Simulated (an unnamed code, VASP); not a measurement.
Mg3CdTe4 in VASP and in the unnamed code

```
CELL_PARAMETERS angstrom
4.23558 0.00000 0.00000
-2.11779 3.66812 0.00000
0.00000 0.00000 13.72638
ATOMIC_POSITIONS crystal
Mg 0.33333 0.66667 0.49800
Mg 0.33333 0.66667 0.99800
Mg 0.66667 0.33333 0.24800
Cd 0.66667 0.33333 0.74800
Te 0.33333 0.66667 0.18700
Te 0.33333 0.66667 0.68700
Te 0.66667 0.33333 0.43700
Te 0.66667 0.33333 0.93700
```

Alike in both runs: task relaxation of cell and atoms; functional PBE; k mesh 6 × 6 × 2; occupations gaussian, width 0.1 eV; no spin polarisation.

```csv
,VASP,unnamed code
version,VASP 6.6.1,unnamed code
potentials or method,"VASP PAW PBE potentials, release 64 (Mg, Cd, Te), cutoff 600 eV","scalar-relativistic, plane waves, PAW"
valence electrons in the cell,42,114
```

```tsv
	VASP	unnamed code	unnamed code less VASP
gap on the k mesh at the Fermi level, each at its own relaxed structure (eV)	1.59	1.62	+0.035
relaxed volume (Å³/atom)	34.93	34.60	-0.326
relaxed cell length with the largest relative difference (Å)	4.627	4.612	-0.0147
```

VASP's potentials hold 42 valence electrons a cell and the unnamed code's 114, so a difference there can come from the potentials and not from the codes.

Spin-orbit coupling is off throughout. Noted on VASP's run: the volume moved by over 15 %.

Cost of the runs:

|  | VASP | unnamed code |
| --- | --- | --- |
| wall time | not given | 46 s |
| run on | 1 core | 1 thread |
| processor | Intel Xeon Platinum 8559C (Emerald Rapids) | Intel Xeon 6975P-C (Granite Rapids) |
| launch command | `mpirun -np 1 vasp_std > vasp.out` | `dft run input.yaml --threads 1 --pin off --max-ram 2560MiB --backend cpu --events-out ev --progress --plain --runs-dir out` |

Each time is that of a single run on a shared host, so it is rough. The unnamed code's time covers its whole relaxation, of 5 steps. The unnamed code was a development build. These times show the scale of the cost.
